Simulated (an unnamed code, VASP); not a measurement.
# Two plane-wave programs on W

The input INCAR:

```
SYSTEM = W
PREC = Accurate
ENCUT = 500
EDIFF = 1E-6
ISMEAR = 0
SIGMA = 0.1
LREAL = .FALSE.
LASPH = .TRUE.
NELM = 120
ALGO = Normal
ISIF = 2
LWAVE = .FALSE.
LCHARG = .FALSE.
GGA = PS
NBANDS = 28
GGA_COMPAT = .FALSE.
```

File KPOINTS:

```
regular mesh
0
G
  6 6 4
  0 0 0
```

File POSCAR:

```
W
1.0
    3.6747199417      0.0000000000      0.0000000000
   -1.8373599709      3.1824008214      0.0000000000
    0.0000000000      0.0000000000      4.1690927847
W
3
Direct
    0.2254000000      0.0000000000      0.3333333333
    0.0000000000      0.2254000000      0.6666666667
    0.7746000000      0.7746000000      0.0000000000
```

Input for the unnamed code:

```yaml
crystal:
  lattice:
    - [3.6747199417, 0.0, 0.0]
    - [-1.8373599709, 3.1824008214, 0.0]
    - [0.0, 0.0, 4.1690927847]
  atoms:
    - { symbol: W, position: [0.2254, 0.0, 0.3333333333] }
    - { symbol: W, position: [0.0, 0.2254, 0.6666666667] }
    - { symbol: W, position: [0.7746, 0.7746, 0.0] }
basis:
  ecutwfc: 420
kpoints:
  mp_grid: { grid: [6, 6, 4] }
hamiltonian:
  xc: pbesol
scf:
  occupations: { method: gaussian, width: 0.1 }
  lower_state_search: "off"
output:
  forces: true
  stress: true
  eigenvalues: true
```

Alike in both runs: task single point; functional PBEsol; k mesh 6 × 6 × 4; occupations gaussian, width 0.1 eV; no spin polarisation.

|  | VASP | unnamed code |
| --- | --- | --- |
| version | VASP 6.6.1 | unnamed code |
| potentials or method | VASP PAW PBE potentials, release 64 (W_sv) | scalar-relativistic, plane waves, PAW |
| plane-wave cutoff (eV) | 500 | 420 |
| valence electrons in the cell | 42 | 42 |

```csv
,VASP,unnamed code,unnamed code less VASP
gap on the k mesh at the Fermi level (eV),none,none,-
rms of the force components (eV/Å),11.368,10.453,-0.9149
```

VASP's potentials were made for PBE, not for PBEsol. Atom by atom the forces differ by 0.915 eV/Å (rms over components). A gap of «none» marks a metal or a gap that the smearing closes. The functional is the same, so the differences come from potentials, cutoffs and numerics.

The k mesh is coarse, so the values compare programs but aren't converged. Spin-orbit coupling is off throughout.
